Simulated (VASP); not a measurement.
Write the native input for VASP 6.6.1 that does the following.

| Quantity | Value |
| --- | --- |
| Task | single point |
| Functional | PBE |
| Potentials or basis | VASP PAW PBE potentials, release 64 (Ti_sv, N) |
| Cutoff | 600 eV |
| k mesh | 16 × 16 × 16 |
| Occupations | gaussian, width 0.1 eV |
| Spin | no spin polarisation |
| Dipole correction | no |
| Further INCAR settings | ALGO = Normal; EDIFF = 1e-06; NBANDS = 16 |

The structure of TiN lies in POSCAR:

```
TiN
1.0
    0.0000000000      2.1234402466      2.1234402466
    2.1234402466      0.0000000000      2.1234402466
    2.1234402466      2.1234402466      0.0000000000
Ti N
1 1
Direct
    0.0000000000      0.0000000000      0.0000000000
    0.5000000000      0.5000000000      0.5000000000
```

These files were run (other wordings do the same):

INCAR

```
SYSTEM = TiN
PREC = Accurate
ENCUT = 600
EDIFF = 1E-6
ISMEAR = 0
SIGMA = 0.1
LREAL = .False.
LASPH = .True.
NELM = 120
ALGO = Normal
ISIF = 2
LWAVE = .False.
LCHARG = .False.
GGA = PE
NBANDS = 16
GGA_COMPAT = .False.
```

KPOINTS

```
regular mesh
0
Gamma
  16 16 16
  0 0 0
```

Potentials or basis: VASP PAW PBE potentials, release 64 (Ti_sv, N).

Launch:

```console
$ cat potpaw_PBE.64/Ti_sv/POTCAR potpaw_PBE.64/N/POTCAR > POTCAR
$ mpirun -np 1 vasp_std > vasp.out
```

It gave:

The pressure is 0.3 GPa and the band gap on the k mesh is zero (an odd number of electrons rules out a gap without spin polarisation).

Caveat: an odd number of electrons without spin polarisation forces a metal; a magnetic or distorted state may lie lower.

Wall time 41 s on 1 thread of Intel Xeon 8481C (shared host), peak memory 0.18 GiB.
